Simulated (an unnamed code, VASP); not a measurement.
# One calculation of Al7BN8, two programs

```
B Al N
1.0
     3.04891   -0.00738    4.88614
     3.04891    0.00738   -4.88614
    -3.04891    5.28684   -0.00796
B Al N
1 7 8
Cartesian
  0.0000 1.7623 -0.0562
  -1.5478 4.4035 -0.0891
  3.0489 1.7750 -0.0890
  1.5478 4.4035 -0.0891
  1.5173 0.9031 -2.5389
  1.5316 0.8957 2.3472
  0.0000 3.5028 -2.4856
  0.0000 3.5090 2.2983
  3.0489 1.7560 -3.0724
  3.0489 1.7650 1.9341
  1.5050 4.4140 -2.9216
  1.5439 4.4066 1.9646
  1.4280 0.9428 -0.4603
  0.0000 3.4062 -0.4195
  4.6698 0.9428 -0.4603
  3.0489 3.5134 -0.5384
```

Change from the starting cell: polar distortion scaled by 0.70.

Alike in both runs: task single point; functional PBEsol; k mesh 8 × 8 × 8; no spin polarisation.

```csv
,VASP,unnamed code
version,VASP 6.6.1,unnamed code
potentials or method,"VASP PAW PBE potentials, release 64 (B, Al, N)","scalar-relativistic, plane waves, PAW"
plane-wave cutoff (eV),600,420
occupations,"gaussian, width 0.01 eV",fixed
valence electrons in the cell,64,64
```

```tsv
	VASP	unnamed code	unnamed code less VASP
gap on the k mesh at the Fermi level (eV)	3.15	3.14	-0.001
least direct gap on the mesh (eV)	3.15	3.14	-0.001
pressure (GPa)	2.5	2.5	+0.05
traceless stress, the component that is largest in VASP (GPa)	-11.36	-11.17	+0.198
rms of the force components (eV/Å)	0.887	0.883	-0.0046
```

VASP's potentials were made for PBE, not for PBEsol, and the unnamed code warns of the same on its side. Atom by atom the forces differ by 0.007 eV/Å (rms over components).

Time and hardware:

|  | VASP | unnamed code |
| --- | --- | --- |
| wall time | not given | 44 s |
| run on | 1 core | 8 threads |
| processor | Intel Xeon 8259CL | Intel Xeon Platinum 8259CL (Skylake/Cascade Lake) |
| launch command | `mpirun -np 1 vasp_std > vasp.out` | `dft run input.yaml --threads 8 --pin off --max-ram 24576MiB --backend cpu --events-out ev --progress --plain --runs-dir out` |

Each run was timed once on a shared host, so it is rough. A time includes anything else that the run computed. The unnamed code was a development build.
